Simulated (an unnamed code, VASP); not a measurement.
## Two plane-wave programs on PbSe

The input POSCAR:

```
PbSe
1.0
    2.1377037839     -5.9967639064      0.0000000000
    2.1377037839      5.9967639064      0.0000000000
    0.0000000000      0.0000000000      4.4334889037
Pb Se
2 2
Direct
    0.6284359950      0.3715640050      0.7500000000
    0.3715640050      0.6284359950      0.2500000000
    0.8626836362      0.1373163638      0.7500000000
    0.1373163638      0.8626836362      0.2500000000
```

INCAR.step1

```
  PREC = Accurate
  ENCUT = 520
  EDIFF = 1E-5
  ISMEAR = 0
  SIGMA = 0.01
  LREAL = False
  LASPH = True
  NELM = 100
  ALGO = Normal
  ISIF = 2
  LWAVE = True
  GGA = PE
  NBANDS = 28
  KPAR = 4
```

The input INCAR.step2:

```
  PREC = Accurate
  ENCUT = 520
  EDIFF = 1E-6
  ISMEAR = 0
  SIGMA = 0.01
  LREAL = False
  LASPH = True
  NELM = 100
  ALGO = Normal
  ISIF = 2
  LWAVE = False
  LCHARG = True
  GGA = PE
  LHFCALC = True
  AEXX = 0.05
  HFSCREEN = 0.5
  PRECFOCK = Normal
  LVHAR = True
  ISTART = 1
  NBANDS = 28
  KPAR = 4
```

Contents of KPOINTS:

```
Automatic mesh
0
Gamma
  4 4 4
```

Input for the unnamed code:

```yaml
crystal:
  lattice:
    - [2.1377037839, -5.9967639064, 0.0]
    - [2.1377037839, 5.9967639064, 0.0]
    - [0.0, 0.0, 4.4334889037]
  atoms:
    - { symbol: Pb, position: [0.628435995, 0.371564005, 0.75] }
    - { symbol: Pb, position: [0.371564005, 0.628435995, 0.25] }
    - { symbol: Se, position: [0.8626836362, 0.1373163638, 0.75] }
    - { symbol: Se, position: [0.1373163638, 0.8626836362, 0.25] }
kpoints:
  mp_grid: { grid: [4, 4, 4] }
hamiltonian:
  xc: { exchange: pbe, correlation: pbe, exx: { coeff: 0.05, omega: 0.5 } }
scf:
  occupations: { method: fixed }
  n_extra_bands: 5
output:
  forces: true
  stress: true
  eigenvalues: true
```

Alike in both runs: task single point; functional PBE-based screened hybrid with 5 % exact exchange with a share of 0.05 of exact exchange and HFSCREEN = 0.5; k mesh 4 × 4 × 4; no spin polarisation.

```csv
,VASP,unnamed code
version,VASP 6.6.1,unnamed code
potentials or method,"VASP PAW PBE potentials, release 64 (Pb_d, Se)",plane waves
plane-wave cutoff (eV),520,420
occupations,"gaussian, width 0.01 eV",fixed
valence electrons in the cell,40,60
```

|  | VASP | unnamed code | unnamed code less VASP |
| --- | --- | --- | --- |
| gap on the k mesh at the Fermi level (eV) | 1.19 | 1.19 | -0.002 |
| pressure (GPa) | 1.7 | 1.7 | +0.02 |
| traceless stress, the component that is largest in VASP (GPa) | 0.12 | 0.10 | -0.023 |
| rms of the force components (eV/Å) | 0.043 | 0.040 | -0.0034 |

VASP's potentials were made for PBE, not for PBE-based screened hybrid with 5 % exact exchange. Atom by atom the forces differ by 0.003 eV/Å (rms over components). VASP's potentials hold 40 valence electrons a cell and the unnamed code's 60, so a difference there can come from the potentials and not from the codes. The unnamed code's warnings: stress exchange threshold loose, stress scf threshold loose.

Spin-orbit coupling is off throughout.

How long it took:

- unnamed code: 61 s of wall time on 4 threads of an Arm Neoverse N1, started by `dft run input.yaml --threads 4 --pin off --max-ram 4608MiB --backend cpu --events-out ev --progress --plain --runs-dir out`.

Each time is that of a single run on a shared host, so it is rough. A run may also have computed things that aren't shown. The unnamed code was a development build.
